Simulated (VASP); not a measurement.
# FeS2 (Pa-3) in VASP: notebook, part 2 of 2

VASP 6.6.1.

### Step 5. Single point, PBE (13.94 Å³/atom)

This run uses another cell than the first one, of 13.94 Å³/atom.

The input, INCAR:

```
SYSTEM = FeS2
ALGO = Normal ; EDIFF = 1E-6
ENCUT = 690 ; GGA = PE
GGA_COMPAT = .FALSE. ; ISIF = 2
ISMEAR = 0 ; LASPH = .TRUE.
LCHARG = .FALSE. ; LREAL = .FALSE.
LWAVE = .FALSE. ; NBANDS = 68
NELM = 120 ; PREC = Accurate
SIGMA = 0.01
```

The input, KPOINTS:

```
k-points
0
G
  4 4 4
  0 0 0
```

The input, POSCAR:

```
FeS2
1.0
    5.5093238824      0.0000000000      0.0000000000
    0.0000000000      5.5093238824      0.0000000000
    0.0000000000      0.0000000000      5.5093238824
Fe S
4 8
Direct
    0.0000000000      0.5000000000      0.5000000000
    0.5000000000      0.5000000000      0.0000000000
    0.5000000000      0.0000000000      0.5000000000
    0.0000000000      0.0000000000      0.0000000000
    0.3826532222      0.1173467778      0.8826532222
    0.1173467778      0.8826532222      0.3826532222
    0.8826532222      0.3826532222      0.1173467778
    0.6173467778      0.6173467778      0.6173467778
    0.3826532222      0.3826532222      0.3826532222
    0.1173467778      0.6173467778      0.8826532222
    0.8826532222      0.1173467778      0.6173467778
    0.6173467778      0.8826532222      0.1173467778
```

Command:

```console
> cat potpaw_PBE.64/Fe_sv/POTCAR potpaw_PBE.64/S/POTCAR > POTCAR
> mpirun -np 1 vasp_std > vasp.out
```

It took 8.4 min on 1 thread of AMD EPYC 7R43 (Zen 3), shared host; peak memory 0.35 GiB.

The run converged. Its results:

| Quantity | Value |
| --- | --- |
| Free energy | -72.3833 eV |
| Pressure | -8.6 GPa |
| Largest force | 0.103 eV/Å |
| Band gap on the k mesh | 0.41 eV (least direct gap 0.44 eV) |

Forces in eV/Å, atoms in the order of the input:
```
Fe   0.000  0.000  0.000
Fe   0.000  0.000  0.000
Fe   0.000  0.000  0.000
Fe   0.000  0.000  0.000
S    0.059 -0.059  0.059
S   -0.059  0.059  0.059
S    0.059  0.059 -0.059
S   -0.059 -0.059 -0.059
S    0.059  0.059  0.059
S   -0.059 -0.059  0.059
S    0.059 -0.059 -0.059
S   -0.059  0.059 -0.059
```

Levels at points of the mesh, in eV from the valence-band top:
```tsv
k point	band 53	band 54	band 55	band 56	band 57	band 58	band 59	band 60
(0.00, 0.00, 0.00)	-0.25	-0.25	-0.25	-0.04	0.41	1.36	1.36	1.36
(0.50, 0.00, 0.00)	-0.11	-0.11	0.00	0.00	1.42	1.42	1.53	1.53
(0.50, 0.50, 0.00)	-0.12	-0.12	-0.12	-0.12	1.67	1.67	1.67	1.67
(0.50, 0.50, 0.50)	-0.32	-0.32	-0.32	-0.32	1.28	1.28	1.28	1.28
```

Caveat: the cell stands under tension.

### Step 6. Single point, PBE

This run uses another cell than the first one, of 13.15 Å³/atom.

The input, INCAR:

```
SYSTEM = FeS2
PREC = Accurate
ENCUT = 690
EDIFF = 1E-6
ISMEAR = 0
SIGMA = 0.01
LREAL = .FALSE.
LASPH = .TRUE.
NELM = 120
ALGO = Normal
ISIF = 2
LWAVE = .FALSE.
LCHARG = .FALSE.
GGA = PE
NBANDS = 68
GGA_COMPAT = .FALSE.
```

The input, KPOINTS:

```
regular mesh
0
G
  4 4 4
  0 0 0
```

Edit POSCAR of step 5 so:

```diff
@@ -2,5 +2,5 @@
 1.0
-    5.5093238824      0.0000000000      0.0000000000
-    0.0000000000      5.5093238824      0.0000000000
-    0.0000000000      0.0000000000      5.5093238824
+    5.4033489588      0.0000000000      0.0000000000
+    0.0000000000      5.4033489588      0.0000000000
+    0.0000000000      0.0000000000      5.4033489588
 Fe S
```

Potentials or basis: VASP PAW PBE potentials, release 64 (Fe_sv, S).

Command:

```console
> cat potpaw_PBE.64/Fe_sv/POTCAR potpaw_PBE.64/S/POTCAR > POTCAR
> mpirun -np 1 vasp_std > vasp.out
```

OUTCAR:

```text
SYSTEM = FeS2
   PREC = Accurate
   ENCUT = 690
   EDIFF = 1E-6
   ISMEAR = 0
   LREAL = .FALSE.
   LASPH = .TRUE.
   NELM = 120
   ISIF = 2
   GGA = PE

 ion  position               nearest neighbor table
   1  0.000  0.500  0.500-   6 2.25   8 2.25   9 2.25  11 2.25  10 2.25   7 2.25
   2  0.500  0.500  0.000-   5 2.25   7 2.25  10 2.25  12 2.25   8 2.25   9 2.25
   3  0.500  0.000  0.500-   6 2.25   8 2.25   9 2.25  11 2.25   5 2.25  12 2.25
   4  0.000  0.000  0.000-   5 2.25   7 2.25  10 2.25  12 2.25  11 2.25   6 2.25
   5  0.383  0.117  0.883-  12 2.20   4 2.25   2 2.25   3 2.25
   6  0.117  0.883  0.383-  11 2.20   3 2.25   1 2.25   4 2.25
   7  0.883  0.383  0.117-  10 2.20   4 2.25   2 2.25   1 2.25
   8  0.617  0.617  0.617-   9 2.20   3 2.25   1 2.25   2 2.25
   9  0.383  0.383  0.383-   8 2.20   3 2.25   1 2.25   2 2.25
  10  0.117  0.617  0.883-   7 2.20   4 2.25   2 2.25   1 2.25
  11  0.883  0.117  0.617-   6 2.20   3 2.25   1 2.25   4 2.25
  12  0.617  0.883  0.117-   5 2.20   4 2.25   2 2.25   3 2.25

  LATTYP: Found a simple cubic cell.
 ALAT       =     5.4033489588

  Lattice vectors:
[... 202 lines left out ...]
      6     -42.7019      2.00000
[... 770 lines left out ...]
     67      12.8689      0.00000
     68      12.8689      0.00000

------------------------ aborting loop because EDIFF is reached ----------------------------------------

  FORCE on cell =-STRESS in cart. coord.  units (eV):
  Direction    XX          YY          ZZ          XY          YZ          ZX
  --------------------------------------------------------------------------------------
  -------------------------------------------------------------------------------------
  Total       -0.7961265     -0.7961265     -0.7961265      0.0000000     -0.0000000      0.0000000
  in kB       -8.0854396     -8.0854396     -8.0854396      0.0000000     -0.0000000      0.0000000
  external PRESSURE =      -8.0854396 kB  Pullay stress =       0.0000000 kB

 VOLUME and BASIS-vectors are now :
 -----------------------------------------------------------------------------
  energy-cutoff  :      690.00
  volume of cell :      157.76
      direct lattice vectors                 reciprocal lattice vectors
     5.403348959  0.000000000  0.000000000     0.185070409  0.000000000  0.000000000
     0.000000000  5.403348959  0.000000000     0.000000000  0.185070409  0.000000000
     0.000000000  0.000000000  5.403348959     0.000000000  0.000000000  0.185070409

 POSITION                                       TOTAL-FORCE (eV/Angst)
 -----------------------------------------------------------------------------------
      0.00000      2.70167      2.70167         0.000000     -0.000000      0.000000
      2.70167      2.70167      0.00000         0.000000     -0.000000      0.000000
      2.70167      0.00000      2.70167         0.000000     -0.000000      0.000000
      0.00000      0.00000      0.00000         0.000000     -0.000000      0.000000
      2.06761      0.63407      4.76928         0.022080     -0.022080      0.022080
      0.63407      4.76928      2.06761        -0.022080      0.022080      0.022080
      4.76928      2.06761      0.63407         0.022080      0.022080     -0.022080
      3.33574      3.33574      3.33574        -0.022080     -0.022080     -0.022080
      2.06761      2.06761      2.06761         0.022080      0.022080      0.022080
      0.63407      3.33574      4.76928        -0.022080     -0.022080      0.022080
      4.76928      0.63407      3.33574         0.022080     -0.022080     -0.022080
      3.33574      4.76928      0.63407        -0.022080      0.022080     -0.022080
 -----------------------------------------------------------------------------------
    total drift:                                0.000000      0.000000     -0.000000

  FREE ENERGIE OF THE ION-ELECTRON SYSTEM (eV)
  ---------------------------------------------------
  free  energy   TOTEN  =       -72.6600532547 eV

  energy  without entropy=      -72.6600532547  energy(sigma->0) =      -72.66005325
```

OSZICAR:

```text
N       E                     dE             d eps       ncg     rms          rms(c)
DAV:   1     0.226570681791E+04    0.22657E+04   -0.67802E+04  1528   0.240E+03
DAV:   2     0.216676137857E+03   -0.20490E+04   -0.19964E+04  1496   0.793E+02
DAV:   3    -0.579707748995E+02   -0.27465E+03   -0.25601E+03  2272   0.314E+02
DAV:   4    -0.780154090261E+02   -0.20045E+02   -0.19440E+02  2072   0.102E+02
DAV:   5    -0.791149844958E+02   -0.10996E+01   -0.10696E+01  2200   0.244E+01    0.398E+01
DAV:   6    -0.101698467467E+03   -0.22583E+02   -0.17134E+02  2236   0.129E+02    0.701E+01
DAV:   7    -0.719422206054E+02    0.29756E+02   -0.71606E+01  2088   0.111E+02    0.141E+01
DAV:   8    -0.729613606195E+02   -0.10191E+01   -0.15371E+01  1992   0.176E+01    0.966E+00
DAV:   9    -0.726732511763E+02    0.28811E+00   -0.77744E-01  1976   0.857E+00    0.313E+00
DAV:  10    -0.726631266806E+02    0.10124E-01   -0.18634E-01  2308   0.270E+00    0.115E+00
DAV:  11    -0.726612861469E+02    0.18405E-02   -0.82321E-03  1992   0.776E-01    0.537E-01
DAV:  12    -0.726601053958E+02    0.11808E-02   -0.29654E-03  2076   0.271E-01    0.275E-01
DAV:  13    -0.726600563681E+02    0.49028E-04   -0.32552E-04  1728   0.106E-01    0.184E-01
DAV:  14    -0.726600605746E+02   -0.42065E-05   -0.31684E-05  1932   0.289E-02    0.932E-02
DAV:  15    -0.726600567726E+02    0.38020E-05   -0.72624E-06  1604   0.193E-02    0.362E-02
DAV:  16    -0.726600537308E+02    0.30418E-05   -0.47004E-06  1264   0.107E-02    0.156E-02
DAV:  17    -0.726600532547E+02    0.47605E-06   -0.17809E-06   880   0.849E-03
   1 F= -.72660053E+02 E0= -.72660053E+02  d E =-.108958E-12
```

It took 2.8 min on 1 thread of Intel Xeon Platinum 8559C (Emerald Rapids), shared host; peak memory 0.38 GiB.

What came out:

| Item | Value |
| --- | --- |
| Free energy | -72.6601 eV |
| Pressure | -0.8 GPa |
| Largest force | 0.038 eV/Å |
| Band gap on the k mesh | 0.40 eV (least direct gap 0.44 eV) |

Forces on the atoms (eV/Å):
```
Fe   0.000  0.000  0.000
Fe   0.000  0.000  0.000
Fe   0.000  0.000  0.000
Fe   0.000  0.000  0.000
S    0.022 -0.022  0.022
S   -0.022  0.022  0.022
S    0.022  0.022 -0.022
S   -0.022 -0.022 -0.022
S    0.022  0.022  0.022
S   -0.022 -0.022  0.022
S    0.022 -0.022 -0.022
S   -0.022  0.022 -0.022
```

A k mesh can miss the band edges. Spin polarisation is off, so any magnetic state and its effect on volume and gap are missing.

### Step 7. Overview

| level | cell | cutoff (eV) | gap on the mesh (eV) | pressure (GPa) | largest force (eV/Å) |
| --- | --- | --- | --- | --- | --- |
| r2SCAN | a = 5.293 Å, 12 atoms, atomic positions A | 760 | 0.91 | 10.7 | 0.13 |
| PBE | a = 5.457 Å, 12 atoms, atomic positions B | 690 | 0.40 | -5.1 | 0.07 |
| PBE | a = 5.293 Å, 12 atoms, atomic positions B | 690 | 0.38 | 10.5 | 0.04 |
| PBE | a = 5.509 Å, 12 atoms, atomic positions B | 690 | 0.41 | -8.6 | 0.10 |
| PBE | a = 5.403 Å, 12 atoms, atomic positions B | 690 | 0.40 | -0.8 | 0.04 |

Alike in all rows: task single point; potentials or basis VASP PAW PBE potentials, release 64 (Fe_sv, S); no spin polarisation; k mesh 4 × 4 × 4; smearing gaussian 0.01 eV.

Caveats: the cell stands under pressure (at least some runs); the cell stands under tension (at least some runs); the PAW data sets were made with another functional, which shifts forces and pressure a little (at least some runs).

Absolute energies hang on the potentials; compare differences alone.
